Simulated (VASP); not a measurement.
A run of VASP 6.6.1 is set up as follows.

File INCAR:

```
ALGO = Normal
EDIFF = 1E-6
ENCUT = 600
GGA = PE
GGA_COMPAT = False
ISIF = 2
ISMEAR = 0
LASPH = True
LCHARG = True
LELF = True
LREAL = False
LVHAR = True
LWAVE = False
NBANDS = 41
NELM = 120
PREC = Accurate
SIGMA = 0.2
```

KPOINTS

```
k-points
0
Gamma
  3 3 3
```

File POSCAR:

```
Sn3C5
1.0
    0.0000000000      4.7249858082      4.7249858082
    4.7249858082      0.0000000000      4.7249858082
    4.7249858082      4.7249858082      0.0000000000
Sn C
3 5
Direct
    0.0000000000      0.0000000000      0.0000000000
    0.2500000000      0.2500000000      0.2500000000
    0.5000000000      0.5000000000      0.5000000000
    0.7500000000      0.7500000000      0.7500000000
    0.3750035283      0.3750035283      0.3750035283
    0.3750035283      0.3750035283      0.8749894150
    0.3750035283      0.8749894150      0.3750035283
    0.8749894150      0.3750035283      0.3750035283
```

Potentials or basis: VASP PAW PBE potentials, release 64 (Sn_d, C).

Launch:

```sh
$ cat potpaw_PBE.64/Sn_d/POTCAR potpaw_PBE.64/C/POTCAR > POTCAR
$ mpirun -np 1 vasp_std > vasp.out
```

Question: Predict the band gap on the k mesh.

Answer: Zero (bands 31 and 32 overlap by 0.31 eV).

Question: What does it give for the pressure?

Answer: 0.1 GPa.

Caveat: the k points lie up to 0.38 Å⁻¹ apart; semilocal functionals underestimate gaps, and a narrow one can read as zero; spin-orbit coupling is left out, which moves the levels of the heavy elements.

Timing: the PBE single point behind this (8 atoms in its input) took 2.3 min of wall time on one MPI rank of Intel Xeon 8481C. The host was shared with other jobs.
